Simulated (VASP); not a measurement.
# CsCl (Fm-3m) in VASP: notebook

The runs below take CsCl through electric field gradients, with LDA.

Everything below comes from runs of VASP 6.6.1. Logs are shortened: lines on timing, memory, paths and dates and some standing lists are left out, and cuts for length are marked.

### 1 The cell of the first run

Symmetry: Fm-3m, No. 225, cubic system. The conventional cell has a = 6.925 Å, b = 6.925 Å, c = 6.925 Å, α = 90.00°, β = 90.00°, γ = 90.00°. Cs (site symmetry m-3m) has 6 Cl at 3.46 Å within 4.6 Å. Within 4.6 Å of Cl (site symmetry m-3m) lie 6 Cs at 3.46 Å.

### 2 Electric field gradients, LDA (41.51 Å³/atom)

File INCAR:

```
PREC = Accurate
ENCUT = 400
EDIFF = 1E-8
ISMEAR = -1
SIGMA = 0.02
LREAL = F
LASPH = T
NELM = 120
ALGO = Normal
ISIF = 2
LWAVE = F
LCHARG = F
LEFG = T
NBANDS = 15
GGA_COMPAT = F
```

File KPOINTS:

```
regular mesh
0
Gamma
  6 6 6
```

File POSCAR:

```
CsCl
1.0
    0.0000000000      3.4625617524      3.4625617524
    3.4625617524      0.0000000000      3.4625617524
    3.4625617524      3.4625617524      0.0000000000
Cs Cl
1 1
Direct
    0.0000000000      0.0000000000      0.0000000000
    0.5000000000      0.5000000000      0.5000000000
```

Potentials or basis: VASP PAW LDA potentials, release 64 (Cs_sv, Cl).

Run with:

```bash
$ cat potpaw_LDA.64/Cs_sv/POTCAR potpaw_LDA.64/Cl/POTCAR > POTCAR
$ mpirun -np 1 vasp_std > vasp.out
```

OUTCAR:

```text
PREC = Accurate
   ENCUT = 400
   EDIFF = 1E-8
   ISMEAR = -1
   LREAL = F
   LASPH = T
   NELM = 120
   ISIF = 2

 ion  position               nearest neighbor table
   1  0.000  0.000  0.000-
   2  0.500  0.500  0.500-

  LATTYP: Found a face centered cubic cell.
 ALAT       =     6.9251235048

  Lattice vectors:

 A1 = (   0.0000000000,   3.4625617524,   3.4625617524)
 A2 = (   3.4625617524,   0.0000000000,   3.4625617524)
 A3 = (   3.4625617524,   3.4625617524,   0.0000000000)

Analysis of symmetry for initial positions (statically):
=====================================================================
 Subroutine PRICEL returns:
 Original cell was already a primitive cell.

 Routine SETGRP: Setting up the symmetry group for a
 face centered cubic supercell.

 Subroutine GETGRP returns: Found 48 space group operations
 (whereof 48 operations were pure point group operations)
 out of a pool of 48 trial point group operations.

The static configuration has the point symmetry O_h .

Analysis of symmetry for dynamics (positions and initial velocities):
=====================================================================
 Subroutine PRICEL returns:
 Original cell was already a primitive cell.

 Routine SETGRP: Setting up the symmetry group for a
 face centered cubic supercell.

 Subroutine GETGRP returns: Found 48 space group operations
 (whereof 48 operations were pure point group operations)
 out of a pool of 48 trial point group operations.

The dynamic configuration has the point symmetry O_h .

 Subroutine INISYM returns: Found 48 space group operations
 (whereof 48 operations are pure point group operations),
 and found     1 'primitive' translations

----------------------------------------------------------------------------------------

                                     Primitive cell

  volume of cell :      83.0276

  direct lattice vectors                    reciprocal lattice vectors
     0.000000000  3.462561752  3.462561752    -0.144401757  0.144401757  0.144401757
     3.462561752  0.000000000  3.462561752     0.144401757 -0.144401757  0.144401757
     3.462561752  3.462561752  0.000000000     0.144401757  0.144401757 -0.144401757

  length of vectors
     4.896801791  4.896801791  4.896801791     0.250111179  0.250111179  0.250111179

  position of ions in fractional coordinates (direct lattice)
     0.000000000  0.000000000  0.000000000
     0.500000000  0.500000000  0.500000000

  ion indices of the primitive-cell ions
   primitive index   ion index
                 1           1
                 2           2

----------------------------------------------------------------------------------------

 KPOINTS: regular mesh

Automatic generation of k-mesh.
 Grid dimensions read from file:
 generate k-points for:    6    6    6

 Generating k-lattice:

  Cartesian coordinates                     Fractional coordinates (reciprocal lattice)
    -0.024066959  0.024066959  0.024066959     0.166666667  0.000000000  0.000000000
     0.024066959 -0.024066959  0.024066959     0.000000000  0.166666667  0.000000000
     0.024066959  0.024066959 -0.024066959     0.000000000  0.000000000  0.166666667

  Length of vectors
     0.041685197  0.041685197  0.041685197

  Shift w.r.t. Gamma in fractional coordinates (k-lattice)
     0.000000000  0.000000000  0.000000000

 Subroutine IBZKPT returns following result:
 ===========================================

 Found     16 irreducible k-points:

 Following reciprocal coordinates:
            Coordinates               Weight
  0.000000  0.000000  0.000000      1.000000
  0.166667  0.000000  0.000000      8.000000
  0.333333  0.000000  0.000000      8.000000
  0.500000  0.000000  0.000000      4.000000
  0.166667  0.166667  0.000000      6.000000
  0.333333  0.166667  0.000000     24.000000
[... 8 lines left out ...]
 -0.333333  0.333333  0.166667     24.000000
 -0.333333  0.500000  0.166667     12.000000
   k-points           NKPTS =     16   k-points in BZ     NKDIM =     16   number of bands    NBANDS=     15
   number of dos      NEDOS =    301   number of ions     NIONS =      2
   total plane-waves  NPLWV =  32768
   dimension x,y,z NGX =    32 NGY =   32 NGZ =   32
   dimension x,y,z NGXF=    64 NGYF=   64 NGZF=   64
   ions per type =               1   1
   NGX,Y,Z   is equivalent  to a cutoff of  10.86, 10.86, 10.86 a.u.
   NGXF,Y,Z  is equivalent  to a cutoff of  21.73, 21.73, 21.73 a.u.
 SYSTEM =  unknown system
   PREC   = accura    normal or accurate (medium, high low for compatibility)
   ISTART =      0    job   : 0-new  1-cont  2-samecut
   ICHARG =      2    charge: 1-file 2-atom 10-const
   ISPIN  =      1    spin polarized calculation?
   LNONCOLLINEAR =      F non collinear calculations
   LSORBIT =      F    spin-orbit coupling
   LASPH  =      T    aspherical Exc in radial PAW
   ENCUT  =  400.0 eV  29.40 Ry    5.42 a.u.   7.99  7.99  7.99*2*pi/ulx,y,z
   NELM   =    120;   NELMIN=  2; NELMDL= -5     # of ELM steps
   EDIFF  = 0.1E-07   stopping-criterion for ELM
   LREAL  =      F    real-space projection
   EDIFFG = 0.1E-06   stopping-criterion for IOM
   NSW    =      0    number of steps for IOM
   IBRION =     -1    ionic relax: 0-MD 1-quasi-New 2-CG
   NFREE  =      0    steps in history (QN), initial steepest desc. (CG)
   ISIF   =      2    stress and relaxation
   ISYM   =      2    0-nonsym 1-usesym 2-fastsym
   POTIM  = 0.5000    time-step for ionic-motion
   TEBEG  =    0.0;   TEEND  =   0.0 temperature during run
   PSTRESS=    0.0 pullay stress
   NELECT =      16.0000    total number of electrons
   NUPDOWN=      -1.0000    fix difference up-down
   EMIN   =  10.00;   EMAX   =-10.00  energy-range for DOS
   EFERMI =   0.00;   METHOD = LEGACY
   ISMEAR =    -1;   SIGMA  =   0.02  broadening in eV -4-tet -1-fermi 0-gaus
   EFERMI_NEDOS =   21; number of points for ismear=-14 and -15
   IALGO  =     38    algorithm
   IMIX   =      4    mixing-type and parameters
     AMIX     =   0.40;   BMIX     =  1.00
     AMIX_MAG =   1.60;   BMIX_MAG =  1.00
  volume/ion in A,a.u.               =      41.51       280.15
  Fermi-wavevector in a.u.,A,eV,Ry     =   0.945600  1.786924 12.165767  0.894159
  Thomas-Fermi vector in A             =   2.073517
   LORBIT       =      0    0 simple, 1 ext, 2 COOP (PROOUT), +10 PAW based schemes
   GGA     = CA    functional components
   LHFCALC =     F    Hartree Fock is set to
   AEXX    =    0.0000 exact exchange contribution
   IVDW    =     0    specifies the selected vdW correction
   LEPSILON=     F    determine dielectric tensor
   LRPA    =     F    only Hartree local field effects (RPA)
 non-spin polarized calculation
  energy-cutoff  :      400.00
  volume of cell :       83.03
 maximum number of plane-waves:      1527
   NGX = 15   NGY = 15   NGZ = 15

 number of electron      15.9999993 magnetization

 Free energy of the ion-electron system (eV)
  ---------------------------------------------------
  ext. energy  EPLUGINS =         0.00000000
  ---------------------------------------------------
  free energy    TOTEN  =        -7.22851371 eV

  energy without entropy =       -7.22851371  energy(sigma->0) =       -7.22851371

 E-fermi :  -1.1475     XC(G=0):  -7.7780

 val. band max:       -1.5976139578   @ k =   0.5000   0.5000   0.0000
 cond. band min:       2.9778535853   @ k =   0.0000   0.0000   0.0000
 fundamental gap:      4.5754675431
 Fermi energy:        -1.1475214112

 k-point     1 :       0.0000    0.0000    0.0000
  band No.  band energies     occupation
      1     -20.4360      2.00000
      2     -13.4217      2.00000
      3      -7.1449      2.00000
      4      -7.1449      2.00000
      5      -7.1449      2.00000
      6      -1.6347      2.00000
      7      -1.6347      2.00000
      8      -1.6347      2.00000
      9       2.9779      0.00000
     10       5.1991      0.00000
     11       5.1991      0.00000
     12       5.1991      0.00000
     13       6.1948      0.00000
     14       6.1948      0.00000
     15       8.7958      0.00000

 k-point     2 :       0.1667    0.0000    0.0000
  band No.  band energies     occupation
      1     -20.4255      2.00000
      2     -13.4405      2.00000
      3      -7.1776      2.00000
      4      -7.1483      2.00000
      5      -7.1483      2.00000
      6      -1.8532      2.00000
      7      -1.7425      2.00000
      8      -1.7425      2.00000
      9       3.5887      0.00000
     10       5.0613      0.00000
     11       5.5193      0.00000
     12       5.5193      0.00000
     13       6.6139      0.00000
     14       6.6139      0.00000
     15       9.7828      0.00000

 k-point     3 :       0.3333    0.0000    0.0000
  band No.  band energies     occupation
      1     -20.4042      2.00000
      2     -13.4782      2.00000
      3      -7.2424      2.00000
      4      -7.1547      2.00000
      5      -7.1547      2.00000
      6      -2.2092      2.00000
      7      -1.9436      2.00000
      8      -1.9436      2.00000
      9       4.7981      0.00000
     10       5.2446      0.00000
     11       6.3697      0.00000
     12       6.3697      0.00000
     13       7.6797      0.00000
     14       7.6797      0.00000
     15      10.3118      0.00000
[... 199 lines left out ...]
 k-point    15 :      -0.3333    0.3333    0.1667
  band No.  band energies     occupation
      1     -20.3852      2.00000
      2     -13.4641      2.00000
      3      -7.4395      2.00000
      4      -7.4208      2.00000
      5      -7.1765      2.00000
      6      -2.1094      2.00000
      7      -1.7614      2.00000
      8      -1.7273      2.00000
      9       5.0605      0.00000
     10       5.1709      0.00000
     11       6.5795      0.00000
     12       7.5548      0.00000
     13       8.1182      0.00000
     14       8.5478      0.00000
     15       9.3872      0.00000

 k-point    16 :      -0.3333    0.5000    0.1667
  band No.  band energies     occupation
      1     -20.3827      2.00000
      2     -13.4473      2.00000
      3      -7.5754      2.00000
      4      -7.4236      2.00000
      5      -7.2180      2.00000
      6      -1.9604      2.00000
      7      -1.6203      2.00000
      8      -1.6165      2.00000
      9       4.2367      0.00000
     10       5.9228      0.00000
     11       6.1594      0.00000
     12       7.6620      0.00000
     13       8.0176      0.00000
     14       8.7165      0.00000
     15       9.5570      0.00000

------------------------ aborting loop because EDIFF is reached ----------------------------------------

  FORCE on cell =-STRESS in cart. coord.  units (eV):
  Direction    XX          YY          ZZ          XY          YZ          ZX
  --------------------------------------------------------------------------------------
  -------------------------------------------------------------------------------------
  Total       -0.6498653     -0.6498653     -0.6498653      0.0000000      0.0000000     -0.0000000
  in kB      -12.5403994    -12.5403994    -12.5403994      0.0000000      0.0000000     -0.0000000
  external PRESSURE =     -12.5403994 kB  Pullay stress =       0.0000000 kB

 VOLUME and BASIS-vectors are now :
 -----------------------------------------------------------------------------
  energy-cutoff  :      400.00
  volume of cell :       83.03
      direct lattice vectors                 reciprocal lattice vectors
     0.000000000  3.462561752  3.462561752    -0.144401757  0.144401757  0.144401757
     3.462561752  0.000000000  3.462561752     0.144401757 -0.144401757  0.144401757
     3.462561752  3.462561752  0.000000000     0.144401757  0.144401757 -0.144401757

 POSITION                                       TOTAL-FORCE (eV/Angst)
 -----------------------------------------------------------------------------------
      0.00000      0.00000      0.00000        -0.000000      0.000000     -0.000000
      3.46256      3.46256      3.46256         0.000000      0.000000      0.000000
 -----------------------------------------------------------------------------------
    total drift:                                0.000000     -0.000000      0.000000

  FREE ENERGIE OF THE ION-ELECTRON SYSTEM (eV)
  ---------------------------------------------------
  free  energy   TOTEN  =        -7.2285137057 eV

  energy  without entropy=       -7.2285137057  energy(sigma->0) =       -7.22851371

 Electric field gradients (V/A^2)
---------------------------------------------------------------------
 ion       V_xx      V_yy      V_zz      V_xy      V_xz      V_yz
---------------------------------------------------------------------
   1       0.000     0.000     0.000    -0.001    -0.001    -0.001
   2       0.000    -0.000     0.000     0.002     0.002     0.002
---------------------------------------------------------------------

 Electric field gradients after diagonalization (V/A^2)
 (convention: |V_zz| > |V_xx| > |V_yy|)
----------------------------------------------------------------------
 ion       V_xx      V_yy      V_zz     asymmetry (V_yy - V_xx)/ V_zz
----------------------------------------------------------------------
   1       0.001     0.001    -0.001       0.000
   2      -0.002    -0.002     0.004       0.000
----------------------------------------------------------------------

           NMR quadrupolar parameters

 Cq : quadrupolar parameter    Cq=e*Q*V_zz/h
 eta: asymmetry parameters     (V_yy - V_xx)/ V_zz
 Q  : nuclear electric quadrupole moment in mb (millibarn)
----------------------------------------------------------------------
 ion       Cq(MHz)       eta       Q (mb)
----------------------------------------------------------------------
   1      -0.000       0.000       1.000
   2       0.000       0.000       1.000
----------------------------------------------------------------------
```

It took 10 s on 1 thread of Intel Xeon Platinum 8259CL at 2.50GHz (Skylake/Cascade Lake), shared host; peak memory 0.15 GiB.

What came out:

- Free energy: -7.2285 eV
- Pressure: -1.3 GPa
- Band gap on the k mesh: 4.58 eV (least direct gap 4.61 eV)
- Largest electric field gradient by atom: zero within the noise of the run

Levels at points of the mesh, in eV from the valence-band top:
```
           k point  band 4  band 5  band 6  band 7  band 8  band 9  band 10  band 11  band 12  band 13
(0.00, 0.00, 0.00)   -5.55   -5.55   -0.04   -0.04   -0.04    4.58     6.80     6.80     6.80     7.79
(0.50, 0.00, 0.00)   -5.56   -5.56   -0.76   -0.44   -0.44    6.73     7.51     8.63     8.63    10.63
(0.50, 0.50, 0.00)   -5.75   -5.75    0.00    0.00    0.00    5.15     7.18     8.88     8.92     9.70
```

Caveat: spin-orbit coupling is left out, which moves the levels of the heavy elements.

(Continued in part 2 of 3.)
